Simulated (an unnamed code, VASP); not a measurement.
# Hf2N in VASP and in the unnamed code

```
Hf N
1.0
     5.17732    0.00000    0.00000
     0.00000    5.17732    0.00000
     0.00000    0.00000    3.24100
Hf N
4 2
Direct
  0.29546 0.29546 0.00000
  0.70454 0.70454 0.00000
  0.79546 0.20454 0.50000
  0.20454 0.79546 0.50000
  0.00000 0.00000 0.00000
  0.50000 0.50000 0.50000
```

Alike in both runs: task single point; functional PBEsol; k mesh 8 × 8 × 14; occupations gaussian, width 0.15 eV; no spin polarisation.

|  | VASP | unnamed code |
| --- | --- | --- |
| version | VASP 6.6.1 | unnamed code |
| potentials or method | VASP PAW PBE potentials, release 64 (Hf_pv, N) | scalar-relativistic, plane waves, PAW |
| plane-wave cutoff (eV) | 520 | 520 |
| valence electrons in the cell | 50 | 114 |

```tsv
	VASP	unnamed code	unnamed code less VASP
gap on the k mesh at the Fermi level (eV)	none	none	-
pressure (GPa)	8.1	9.1	+0.92
traceless stress, the component that is largest in VASP (GPa)	-5.54	-5.39	+0.153
rms of the force components (eV/Å)	0.040	0.043	+0.0030
```

VASP's potentials were made for PBE, not for PBEsol, and the unnamed code warns of the same on its side. Atom by atom the forces differ by 0.003 eV/Å (rms over components). A gap of «none» marks a metal or a gap that the smearing closes. VASP's potentials hold 50 valence electrons a cell and the unnamed code's 114, so a difference there can come from the potentials and not from the codes.

Neither program's run includes spin-orbit coupling.

Run times:

- unnamed code: 15 s of wall time on 4 threads of an Arm Neoverse V2, started by `dft run input.yaml --threads 4 --pin off --max-ram 8192MiB --backend cpu --events-out ev --progress --plain --runs-dir out`.

Each run was timed once on a shared host, so it is rough. A time includes anything else that the run computed. The unnamed code was a development build. These times show the scale of the cost.
